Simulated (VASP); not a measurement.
# Pt (Fm-3m) in VASP: relaxation of cell and atoms with LDA

Aim: the relaxation of cell and atoms of Pt with LDA.

Program: VASP 6.6.1. These are calculated values, not measurements. Logs are shortened: lines on timing, memory, paths and dates and some standing lists are left out, and cuts for length are marked.

## 1. The cell of the first run

It takes space group Fm-3m (No. 225, cubic). The conventional cell has a = 3.891 Å, b = 3.891 Å, c = 3.891 Å, α = 90.00°, β = 90.00°, γ = 90.00°. Pt (site symmetry m-3m) has 12 Pt at 2.75 Å within 3.6 Å.

## 2. Relaxation of cell and atoms, LDA

Contents of INCAR:

```
SYSTEM = Pt
ALGO     = Normal         ! electronic algorithm
EDIFF    = 1E-7           ! SCF threshold, eV
EDIFFG   = -0.005         ! ionic threshold
ENCUT    = 500            ! plane-wave cutoff, eV
GGA_COMPAT= .FALSE.      
IBRION   = 2              ! ionic algorithm
ISIF     = 3              ! what is computed and relaxed
ISMEAR   = 0              ! smearing method
LASPH    = .TRUE.         ! aspherical terms in the spheres
LCHARG   = .FALSE.        ! write CHGCAR
LREAL    = .FALSE.        ! projectors in reciprocal space
LWAVE    = .FALSE.        ! write WAVECAR
NELM     = 120            ! most SCF steps
NELMIN   = 4            
NSW      = 100            ! ionic steps
PREC     = Accurate       ! precision mode
SIGMA    = 0.1            ! smearing width, eV
```

Contents of KPOINTS:

```
k-points
0
G
  18 18 18
  0 0 0
```

Contents of POSCAR:

```
Pt
1.0
    0.0000000000      1.9457172375      1.9457172375
    1.9457172375      0.0000000000      1.9457172375
    1.9457172375      1.9457172375      0.0000000000
Pt
1
Direct
    0.0000000000      0.0000000000      0.0000000000
```

Potentials or basis: VASP PAW LDA potentials, release 64 (Pt).

Command:

```console
$ cat potpaw_LDA.64/Pt/POTCAR > POTCAR
$ mpirun -np 1 vasp_std > vasp.out
```

OUTCAR:

```text
SYSTEM = Pt
   EDIFF = 1E-7
   EDIFFG = -0.005
   ENCUT = 500
   IBRION = 2
   ISIF = 3
   ISMEAR = 0
   LASPH = .TRUE.
   LREAL = .FALSE.
   NELM = 120
   NELMIN = 4
   NSW = 100
   PREC = Accurate

 ion  position               nearest neighbor table
   1  0.000  0.000  0.000-

  LATTYP: Found a face centered cubic cell.
 ALAT       =     3.8914344750

  Lattice vectors:

 A1 = (   0.0000000000,   1.9457172375,   1.9457172375)
 A2 = (   1.9457172375,   0.0000000000,   1.9457172375)
 A3 = (   1.9457172375,   1.9457172375,   0.0000000000)

Analysis of symmetry for initial positions (statically):
=====================================================================
 Subroutine PRICEL returns:
 Original cell was already a primitive cell.

 Routine SETGRP: Setting up the symmetry group for a
 face centered cubic supercell.

 Subroutine GETGRP returns: Found 48 space group operations
 (whereof 48 operations were pure point group operations)
 out of a pool of 48 trial point group operations.

The static configuration has the point symmetry O_h .

Analysis of symmetry for dynamics (positions and initial velocities):
=====================================================================
 Subroutine PRICEL returns:
 Original cell was already a primitive cell.

 Routine SETGRP: Setting up the symmetry group for a
 face centered cubic supercell.

 Subroutine GETGRP returns: Found 48 space group operations
 (whereof 48 operations were pure point group operations)
 out of a pool of 48 trial point group operations.

The dynamic configuration has the point symmetry O_h .

 Subroutine INISYM returns: Found 48 space group operations
 (whereof 48 operations are pure point group operations),
 and found     1 'primitive' translations

----------------------------------------------------------------------------------------

                                     Primitive cell

  volume of cell :      14.7323

  direct lattice vectors                    reciprocal lattice vectors
     0.000000000  1.945717238  1.945717238    -0.256974647  0.256974647  0.256974647
     1.945717238  0.000000000  1.945717238     0.256974647 -0.256974647  0.256974647
     1.945717238  1.945717238  0.000000000     0.256974647  0.256974647 -0.256974647

  length of vectors
     2.751659706  2.751659706  2.751659706     0.445093145  0.445093145  0.445093145

  position of ions in fractional coordinates (direct lattice)
     0.000000000  0.000000000  0.000000000

  ion indices of the primitive-cell ions
   primitive index   ion index
                 1           1

----------------------------------------------------------------------------------------

 KPOINTS: k-points

Automatic generation of k-mesh.
 Grid dimensions read from file:
 generate k-points for:   18   18   18

 Generating k-lattice:

  Cartesian coordinates                     Fractional coordinates (reciprocal lattice)
    -0.014276369  0.014276369  0.014276369     0.055555556  0.000000000  0.000000000
     0.014276369 -0.014276369  0.014276369     0.000000000  0.055555556  0.000000000
     0.014276369  0.014276369 -0.014276369     0.000000000  0.000000000  0.055555556

  Length of vectors
     0.024727397  0.024727397  0.024727397

  Shift w.r.t. Gamma in fractional coordinates (k-lattice)
     0.000000000  0.000000000  0.000000000

 Subroutine IBZKPT returns following result:
 ===========================================

 Found    195 irreducible k-points:

 Following reciprocal coordinates:
            Coordinates               Weight
  0.000000  0.000000  0.000000      1.000000
  0.055556  0.000000  0.000000      8.000000
  0.111111  0.000000  0.000000      8.000000
  0.166667  0.000000  0.000000      8.000000
  0.222222  0.000000  0.000000      8.000000
  0.277778  0.000000  0.000000      8.000000
[... 16 lines left out ...]
 -0.277778  0.055556  0.000000     24.000000
 -0.222222  0.055556  0.000000     24.000000
 [... further k-points ...]
   k-points           NKPTS =    195   k-points in BZ     NKDIM =    195   number of bands    NBANDS=      9
   number of dos      NEDOS =    301   number of ions     NIONS =      1
   total plane-waves  NPLWV =   8000
   dimension x,y,z NGX =    20 NGY =   20 NGZ =   20
   dimension x,y,z NGXF=    40 NGYF=   40 NGZF=   40
   ions per type =               1
   NGX,Y,Z   is equivalent  to a cutoff of  12.08, 12.08, 12.08 a.u.
   NGXF,Y,Z  is equivalent  to a cutoff of  24.17, 24.17, 24.17 a.u.
 SYSTEM =  Pt
   PREC   = accura    normal or accurate (medium, high low for compatibility)
   ISTART =      0    job   : 0-new  1-cont  2-samecut
   ICHARG =      2    charge: 1-file 2-atom 10-const
   ISPIN  =      1    spin polarized calculation?
   LNONCOLLINEAR =      F non collinear calculations
   LSORBIT =      F    spin-orbit coupling
   LASPH  =      T    aspherical Exc in radial PAW
   ENCUT  =  500.0 eV  36.75 Ry    6.06 a.u.   5.02  5.02  5.02*2*pi/ulx,y,z
   NELM   =    120;   NELMIN=  4; NELMDL= -5     # of ELM steps
   EDIFF  = 0.1E-06   stopping-criterion for ELM
   LREAL  =      F    real-space projection
   EDIFFG = -.5E-02   stopping-criterion for IOM
   NSW    =    100    number of steps for IOM
   IBRION =      2    ionic relax: 0-MD 1-quasi-New 2-CG
   NFREE  =      1    steps in history (QN), initial steepest desc. (CG)
   ISIF   =      3    stress and relaxation
   ISYM   =      2    0-nonsym 1-usesym 2-fastsym
   POTIM  = 0.5000    time-step for ionic-motion
   TEBEG  =    0.0;   TEEND  =   0.0 temperature during run
   PSTRESS=    0.0 pullay stress
   NELECT =      10.0000    total number of electrons
   NUPDOWN=      -1.0000    fix difference up-down
   EMIN   =  10.00;   EMAX   =-10.00  energy-range for DOS
   EFERMI =   0.00;   METHOD = LEGACY
   ISMEAR =     0;   SIGMA  =   0.10  broadening in eV -4-tet -1-fermi 0-gaus
   EFERMI_NEDOS =   21; number of points for ismear=-14 and -15
   IALGO  =     38    algorithm
   IMIX   =      4    mixing-type and parameters
     AMIX     =   0.40;   BMIX     =  1.00
     AMIX_MAG =   1.60;   BMIX_MAG =  1.00
  volume/ion in A,a.u.               =      14.73        99.42
  Fermi-wavevector in a.u.,A,eV,Ry     =   1.438749  2.718842 28.164051  2.069999
  Thomas-Fermi vector in A             =   2.557681
   LORBIT       =      0    0 simple, 1 ext, 2 COOP (PROOUT), +10 PAW based schemes
   GGA     = CA    functional components
   LHFCALC =     F    Hartree Fock is set to
   AEXX    =    0.0000 exact exchange contribution
   IVDW    =     0    specifies the selected vdW correction
   LEPSILON=     F    determine dielectric tensor
   LRPA    =     F    only Hartree local field effects (RPA)
 conjugate gradient relaxation of ions
 non-spin polarized calculation
 Gauss-broadening in eV      SIGMA  =   0.10
  energy-cutoff  :      500.00
  volume of cell :       14.73
 maximum number of plane-waves:       388
   NGX =  9   NGY =  9   NGZ =  9

--------------------------------------- Ionic step        1  -------------------------------------------

 number of electron      10.0000000 magnetization

 Free energy of the ion-electron system (eV)
  ---------------------------------------------------
  ext. energy  EPLUGINS =         0.00000000
  ---------------------------------------------------
  free energy    TOTEN  =        -7.50680096 eV

  energy without entropy =       -7.49652295  energy(sigma->0) =       -7.50166196

------------------------ aborting loop because EDIFF is reached ----------------------------------------

  FORCE on cell =-STRESS in cart. coord.  units (eV):
  Direction    XX          YY          ZZ          XY          YZ          ZX
  --------------------------------------------------------------------------------------
  -------------------------------------------------------------------------------------
  Total        0.1221276      0.1221276      0.1221276      0.0000000      0.0000000      0.0000000
  in kB       13.2817445     13.2817445     13.2817445      0.0000000      0.0000000      0.0000000
  external PRESSURE =      13.2817445 kB  Pullay stress =       0.0000000 kB
[... 55 lines left out ...]
  energy  without entropy=       -7.4940053555  energy(sigma->0) =       -7.49929597

--------------------------------------- Ionic step        3  -------------------------------------------

 number of electron      10.0000000 magnetization

 Free energy of the ion-electron system (eV)
  ---------------------------------------------------
  ext. energy  EPLUGINS =         0.00000000
  ---------------------------------------------------
  free energy    TOTEN  =        -7.50706222 eV

  energy without entropy =       -7.49670981  energy(sigma->0) =       -7.50188602

 E-fermi :  11.5180     XC(G=0): -13.7987

 val. band max:       11.5132188324   @ k =  -0.3333   0.3889   0.1111
 cond. band min:      11.5307987386   @ k =   0.3889   0.2222   0.0000
 fundamental gap:      0.0175799061
 Fermi energy:        11.5180047840

 k-point     1 :       0.0000    0.0000    0.0000
  band No.  band energies     occupation
      1       1.0534      2.00000
      2       7.5754      2.00000
      3       7.5754      2.00000
      4       7.5754      2.00000
      5       9.8370      2.00000
      6       9.8370      2.00000
      7      26.0806      0.00000
      8      31.1103      0.00000
      9      31.1103      0.00000
[... 265 lines left out ...]
 k-point    24 :      -0.2222    0.0556    0.0000
  band No.  band energies     occupation
      1       3.1298      2.00000
      2       7.0713      2.00000
      3       7.9863      2.00000
      4       8.0551      2.00000
      5       9.6234      2.00000
      6      10.3323      2.00000
      7      25.2925      0.00000
      8      28.1036      0.00000
      9      32.7356      0.00000

 [... further k-points ...]

------------------------ aborting loop because EDIFF is reached ----------------------------------------

  FORCE on cell =-STRESS in cart. coord.  units (eV):
  Direction    XX          YY          ZZ          XY          YZ          ZX
  --------------------------------------------------------------------------------------
  -------------------------------------------------------------------------------------
  Total       -0.0006026     -0.0006026     -0.0006026      0.0000000      0.0000000      0.0000000
  in kB       -0.0652470     -0.0652470     -0.0652470      0.0000000      0.0000000      0.0000000
  external PRESSURE =      -0.0652470 kB  Pullay stress =       0.0000000 kB
[... 16 lines left out ...]
  FREE ENERGIE OF THE ION-ELECTRON SYSTEM (eV)
  ---------------------------------------------------
  free  energy   TOTEN  =        -7.5070622198 eV

  energy  without entropy=       -7.4967098103  energy(sigma->0) =       -7.50188602

 reached required accuracy - stopping structural energy minimisation
```

It took 48 s on 1 thread of Intel Xeon 8481C, shared host; peak memory 0.15 GiB.

What came out:

```yaml
Free_energy: -7.5071 eV
Relaxed_volume: 14.80 Å³/atom
Relaxed_cell: a = 2.756 Å, b = 2.756 Å, c = 2.756 Å, α = 60.00°, β = 60.00°, γ = 60.00°
Space_group_after_relaxing_to_0.1_Å: Fm-3m (No. 225)
Energy_gained_by_relaxing: 0.3 meV/atom
Ionic_steps: 3
Pressure_after_relaxing: 0.0 GPa
Band_gap_on_the_k_mesh: zero (bands 5 and 6 overlap by 2.30 eV)
```

The path:
```tsv
step	energy change (eV)	largest force (eV/Å)	pressure (GPa)	volume (Å³)
1	0.0000	0.0000	1.33	14.73
2	0.0022	0.0000	-3.94	14.99
3	-0.0003	0.0000	-0.01	14.80
```

Final structure:
```
Pt
1.0
     0.00000    1.94852    1.94852
     1.94852    0.00000    1.94852
     1.94852    1.94852    0.00000
Pt
1
Cartesian
  0.0000 0.0000 0.0000
```

Caveat: spin-orbit coupling is left out, which moves the levels of the heavy elements.
